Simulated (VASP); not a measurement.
Write the native input for VASP 6.6.1 that does the following.

- Task: single point
- Functional: PBEsol
- Potentials or basis: VASP PAW PBE potentials, release 64 (S, W_sv)
- Cutoff: 400 eV
- k mesh: 12 × 12 × 1
- Occupations: gaussian, width 0.02 eV
- Spin: no spin polarisation
- Dipole correction: yes
- Further INCAR settings: ALGO = Normal; EDIFF = 1e-06; NBANDS = 20; NELMDL = -8

The structure of WS2 lies in POSCAR:

```
WS2
1.0
    3.1687650000      0.0000000000      0.0000000000
   -1.5843825000      2.7442309886      0.0000000000
    0.0000000000      0.0000000000     30.0839999998
S W
2 1
Direct
    0.6666666667      0.3333333333      0.2995788242
    0.6666666667      0.3333333333      0.4031867655
    0.3333333333      0.6666666667      0.3513827948
```

These files were run (other wordings do the same):

INCAR

```
ALGO = Normal
DIPOL = 0.5 0.5 0.351
EDIFF = 1E-6
ENCUT = 400
GGA = PS
GGA_COMPAT = F
IDIPOL = 3
ISIF = 2
ISMEAR = 0
LASPH = T
LCHARG = F
LDIPOL = T
LREAL = F
LWAVE = F
NBANDS = 20
NELM = 120
NELMDL = -8
PREC = Accurate
SIGMA = 0.02
```

KPOINTS

```
k-points
0
Gamma
  12 12 1
```

Potentials or basis: VASP PAW PBE potentials, release 64 (S, W_sv).

Run with:

```bash
$ cat potpaw_PBE.64/S/POTCAR potpaw_PBE.64/W_sv/POTCAR > POTCAR
$ mpirun -np 1 vasp_std > vasp.out
```

Results of the run:

- Largest force: 0.022 eV/Å
- Band gap on the k mesh: 1.84 eV

Caveat: the PAW data sets were made with another functional, which shifts forces and pressure a little; spin-orbit coupling is left out, which moves the levels of the heavy elements.

It took 2.3 min on 1 thread of Intel Xeon 8481C, with other jobs on the host, peak memory 0.34 GiB.
